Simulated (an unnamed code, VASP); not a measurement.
CaSe in VASP and in the unnamed code

The input POSCAR:

```
CaSe
1.0
    0.0000000000      2.9675306064      2.9675306064
    3.0906831265      0.0000000000      2.9675306064
    3.0906831265      2.9675306064      0.0000000000
Ca Se
1 1
Direct
    0.0000000000      0.0000000000      0.0000000000
    0.5000000000      0.5000000000      0.5000000000
```

The input INCAR.step1:

```
SYSTEM = CaSe
PREC = Accurate
ENCUT = 520
ISMEAR = 0
SIGMA = 0.01
LREAL = .False.
LASPH = .True.
NELM = 80
NBANDS = 15
GGA = PE
ALGO = Normal
EDIFF = 1E-4
LWAVE = .True.
LCHARG = .False.
```

INCAR.step2

```
SYSTEM = CaSe
PREC = Accurate
ENCUT = 520
EDIFF = 1E-6
ISMEAR = 0
SIGMA = 0.01
LREAL = .False.
LASPH = .True.
NELM = 80
ALGO = Normal
ISIF = 2
LWAVE = .False.
LCHARG = .False.
METAGGA = R2SCAN
LMIXTAU = .True.
NBANDS = 15
ISTART = 1
```

File KPOINTS:

```
regular mesh
0
Gamma
  8 8 8
  0 0 0
```

Input for the unnamed code:

```yaml
crystal:
  lattice:
    - [0.0, 2.9675306064, 2.9675306064]
    - [3.0906831265, 0.0, 2.9675306064]
    - [3.0906831265, 2.9675306064, 0.0]
  atoms:
    - { symbol: Ca, position: [0.0, 0.0, 0.0] }
    - { symbol: Se, position: [0.5, 0.5, 0.5] }
kpoints:
  mp_grid: { grid: [8, 8, 8] }
  band_path:
    path:
      - [0.0, 0.0, 0.0]
      - [0.5, 0.0, 0.5]
      - [0.625, 0.25, 0.625]
      - [0.375, 0.375, 0.75]
      - [0.5, 0.5, 0.5]
      - [0.5, 0.25, 0.75]
    npoints: 1
hamiltonian:
  xc: r2scan
scf:
  occupations: { method: fixed }
  n_extra_bands: 4
output:
  forces: true
  stress: true
  eigenvalues: true
```

Change from the starting cell: uniaxial_x strain +4.2%.

Alike in both runs: task single point; functional r2SCAN; k mesh 8 × 8 × 8; no spin polarisation.

|  | VASP | unnamed code |
| --- | --- | --- |
| version | VASP 6.6.1 | unnamed code |
| potentials or method | VASP PAW PBE potentials, release 64 (Ca_sv, Se) | plane waves, PAW |
| plane-wave cutoff (eV) | 520 | 500 |
| occupations | gaussian, width 0.01 eV | fixed |
| valence electrons in the cell | 16 | 26 |

```tsv
	VASP	unnamed code	unnamed code less VASP
gap on the k mesh at the Fermi level (eV)	2.60	2.60	0.000
pressure (GPa)	-1.6	-1.8	-0.20
traceless stress, the component that is largest in VASP (GPa)	-2.03	-1.96	+0.061
```

VASP's potentials were made for PBE, not for r2SCAN. VASP's potentials hold 16 valence electrons a cell and the unnamed code's 26, so a difference there can come from the potentials and not from the codes.

Cost of the runs:

- unnamed code: 2.3 s of wall time on 4 threads of an Intel Xeon Platinum 8488C (Sapphire Rapids), started by `dft run input.yaml --threads 4 --pin off --max-ram 5529MiB --backend cpu --events-out ev --progress --plain --runs-dir out`.

Each run was timed once on a shared host, so it is rough. A time includes anything else that the run computed. The unnamed code was a development build. These times show the scale of the cost.
